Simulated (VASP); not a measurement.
Set up this calculation in VASP 6.6.1, as the native input.

| Item | Value |
| --- | --- |
| Task | relaxation of the atoms |
| Functional | PBE |
| Potentials or basis | VASP PAW PBE potentials, release 64 (Cs_sv, Sn_d, I) |
| Cutoff | 450 eV |
| k mesh | 3 × 3 × 3 |
| Occupations | gaussian, width 0.01 eV |
| Spin | no spin polarisation |
| Dipole correction | no |
| Further INCAR settings | ALGO = Normal; EDIFF = 1e-07; IBRION = 2; EDIFFG = -0.03; NSW = 80 |

The structure of CsSnI3 lies in POSCAR:

```
CsSnI3
1.0
    6.2057000000      0.0000000000      0.0000000000
    0.0000000000      6.2057000000      0.0000000000
    0.0000000000      0.0000000000      6.2057000000
Cs Sn I
1 1 3
Direct
    0.0000000000      0.0000000000      0.0000000000
    0.5000000000      0.5000000000      0.5000000000
    0.0000000000      0.5000000000      0.5000000000
    0.5000000000      0.0000000000      0.5000000000
    0.5000000000      0.5000000000      0.0000000000
```

These files were run (other wordings do the same):

INCAR

```
PREC = Accurate ; ENCUT = 450
EDIFF = 1E-7 ; ISMEAR = 0
SIGMA = 0.01 ; LREAL = False
LASPH = True ; NELM = 120
ALGO = Normal ; ISIF = 2
LWAVE = False ; LCHARG = False
GGA = PE ; IBRION = 2
NSW = 80 ; EDIFFG = -0.03
GGA_COMPAT = False ; NELMIN = 4
```

KPOINTS

```
Automatic mesh
0
Gamma
  3 3 3
```

Potentials or basis: VASP PAW PBE potentials, release 64 (Cs_sv, Sn_d, I).

Run with:

```bash
$ cat potpaw_PBE.64/Cs_sv/POTCAR potpaw_PBE.64/Sn_d/POTCAR potpaw_PBE.64/I/POTCAR > POTCAR
$ mpirun -np 1 vasp_std > vasp.out
```

It gave:

```
Pressure after relaxing : 0.3 GPa
Band gap on the k mesh  : 3.08 eV
```

Caveat: the relaxation stopped at its first step, so nothing moved; spin-orbit coupling is left out, which moves the levels of the heavy elements; an odd mesh through Γ misses points on the zone boundary, where band edges can lie.

Run time: 60 s on 1 thread of Intel Xeon 8481C (shared host), peak memory 0.32 GiB.
